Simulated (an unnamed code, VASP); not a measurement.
# SrCaTe2: VASP beside the unnamed code

File POSCAR:

```
SrCaTe2
1.0
    2.3583248516      1.3615794879      7.7072303593
   -2.3583248516      1.3615794879      7.7072303593
    0.0000000000     -2.7231589758      7.7072303593
Sr Ca Te
1 1 2
Direct
    1.0000000000      0.0000000000      0.0000000000
    0.5000000000      0.5000000000      0.5000000000
    0.2457458690      0.2457458690      0.2457458690
    0.7542541310      0.7542541310      0.7542541310
```

File INCAR.step1:

```
ALGO = Normal
EDIFF = 1E-4
ENCUT = 520
GGA = PE
ISMEAR = 0
LASPH = T
LCHARG = F
LREAL = F
LWAVE = T
NBANDS = 24
NELM = 100
PREC = Accurate
SIGMA = 0.01
```

The input INCAR.step2:

```
ALGO = Normal
EDIFF = 1E-6
ENCUT = 520
ISIF = 2
ISMEAR = 0
ISTART = 1
LASPH = T
LCHARG = F
LMIXTAU = T
LREAL = F
LWAVE = F
METAGGA = R2SCAN
NBANDS = 24
NELM = 100
PREC = Accurate
SIGMA = 0.01
```

File KPOINTS:

```
k-points
0
Gamma
  6 6 6
```

Input for the unnamed code:

```yaml
crystal:
  lattice:
    - [2.3583248516, 1.3615794879, 7.7072303593]
    - [-2.3583248516, 1.3615794879, 7.7072303593]
    - [0.0, -2.7231589758, 7.7072303593]
  atoms:
    - { symbol: Sr, position: [1.0, 0.0, 0.0] }
    - { symbol: Ca, position: [0.5, 0.5, 0.5] }
    - { symbol: Te, position: [0.245745869, 0.245745869, 0.245745869] }
    - { symbol: Te, position: [0.754254131, 0.754254131, 0.754254131] }
kpoints:
  mp_grid: { grid: [6, 6, 6] }
hamiltonian:
  xc: r2scan
scf:
  occupations: { method: fixed }
  n_extra_bands: 5
output:
  forces: true
  stress: true
  eigenvalues: true
```

Alike in both runs: task single point; functional r2SCAN; k mesh 6 × 6 × 6; no spin polarisation.

|  | VASP | unnamed code |
| --- | --- | --- |
| version | VASP 6.6.1 | unnamed code |
| potentials or method | VASP PAW PBE potentials, release 64 (Sr_sv, Ca_sv, Te) | plane waves, PAW |
| plane-wave cutoff (eV) | 520 | 500 |
| occupations | gaussian, width 0.01 eV | fixed |
| valence electrons in the cell | 32 | 52 |

The unnamed code gave:

```
gap on the k mesh at the Fermi level (eV) : 2.19
pressure (GPa)                            : -1.9
rms of the force components (eV/Å)        : 0.007
```

Task: Estimate VASP's values.

Result: gap on the k mesh at the Fermi level (eV): 2.17; pressure (GPa): -1.8; rms of the force components (eV/Å): 0.008.

VASP's potentials were made for PBE, not for r2SCAN. Atom by atom the forces differ by 0.002 eV/Å (rms over components). VASP's potentials hold 32 valence electrons a cell and the unnamed code's 52, so a difference there can come from the potentials and not from the codes.

Neither program's run includes spin-orbit coupling.

How long it took:

|  | VASP | unnamed code |
| --- | --- | --- |
| wall time | not given | 10 s |
| run on | 1 core | 2 threads |
| processor | Intel Xeon 6975P-C (Granite Rapids) | Arm Neoverse V1 |
| launch command | `mpirun -np 1 vasp_std > vasp.out` | `dft run input.yaml --threads 2 --pin off --max-ram 2764MiB --backend cpu --events-out ev --progress --plain --runs-dir out` |

Each run was timed once on a host shared with other jobs, which can slow it. A run may also have computed things that aren't shown. The unnamed code was a development build. These times show the scale of the cost.
